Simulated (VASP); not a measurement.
A run of VASP 6.6.1 is set up as follows.

File INCAR:

```
ALGO = Normal
EDIFF = 1E-6
ENCUT = 520
GGA = CA
ISIF = 2
ISMEAR = -1
LASPH = T
LCHARG = F
LREAL = F
LWAVE = F
NBANDS = 55
NELM = 80
PREC = Accurate
SIGMA = 0.05
```

KPOINTS

```
k-points
0
Gamma
  6 6 6
```

POSCAR

```
In2O3
1.0
    2.7308916784      1.5766810456      4.7907164635
   -2.7308916784      1.5766810456      4.7907164635
    0.0000000000     -3.1533620912      4.7907164635
In O
4 6
Direct
    0.8576777662      0.8576777662      0.8576777662
    0.6423222338      0.6423222338      0.6423222338
    0.1423222338      0.1423222338      0.1423222338
    0.3576777662      0.3576777662      0.3576777662
    0.0455328967      0.7500000000      0.4544671033
    0.7500000000      0.4544671033      0.0455328967
    0.4544671033      0.0455328967      0.7500000000
    0.9544671033      0.2500000000      0.5455328967
    0.2500000000      0.5455328967      0.9544671033
    0.5455328967      0.9544671033      0.2500000000
```

Potentials or basis: VASP PAW LDA potentials, release 64 (In_d, O).

Run with:

```sh
$ cat potpaw_LDA.64/In_d/POTCAR potpaw_LDA.64/O/POTCAR > POTCAR
$ mpirun -np 1 vasp_std > vasp.out
```

Task: Predict the band gap on the k mesh.

Result: 1.31 eV (least direct gap 1.34 eV).

Task: Estimate the pressure.

Result: 0.7 GPa.

Task: Predict the largest force.

Result: 0.005 eV/Å.

Forces in eV/Å, atoms in the order of the input:
```
In   0.000  0.000  0.000
In   0.000  0.000  0.000
In   0.000  0.000  0.000
In   0.000  0.000  0.000
O   -0.002 -0.004  0.000
O   -0.002  0.004  0.000
O    0.005  0.000  0.000
O    0.002  0.004  0.000
O    0.002 -0.004  0.000
O   -0.005  0.000  0.000
```

Caveat: spin-orbit coupling is left out, which moves the levels of the heavy elements.

**The experiment to reproduce.**

“Fabrication and performance enhancement of an In2O3/BiVO4 heterojunction for N-butanol gas sensing applications”, 2024, pmc:11650617 reports, for a powder of In2O3: band gap 3.08 eV (optical).

A measured gap of In2O3 is 3.08 eV (optical; powder; “Fabrication and performance enhancement of an In2O3/BiVO4 heterojunction for N-butanol gas sensing applications”, 2024, pmc:11650617); the calculated 1.31 eV misses it by -1.77 eV. So large a miss can be the level of theory's own, or it may mean another phase, state or a wrong row. Spin-orbit coupling on In is left out. The value is that of LDA on a finite k mesh, which can miss the band edges, without temperature or zero-point motion. Semilocal functionals fall short of measured gaps as a rule.

Timing: the LDA single point behind this (10 atoms in its input) took 4.9 min of wall time on one MPI rank of Intel Xeon Platinum 8259CL (Skylake/Cascade Lake). The host was shared with other jobs, which can slow a run.
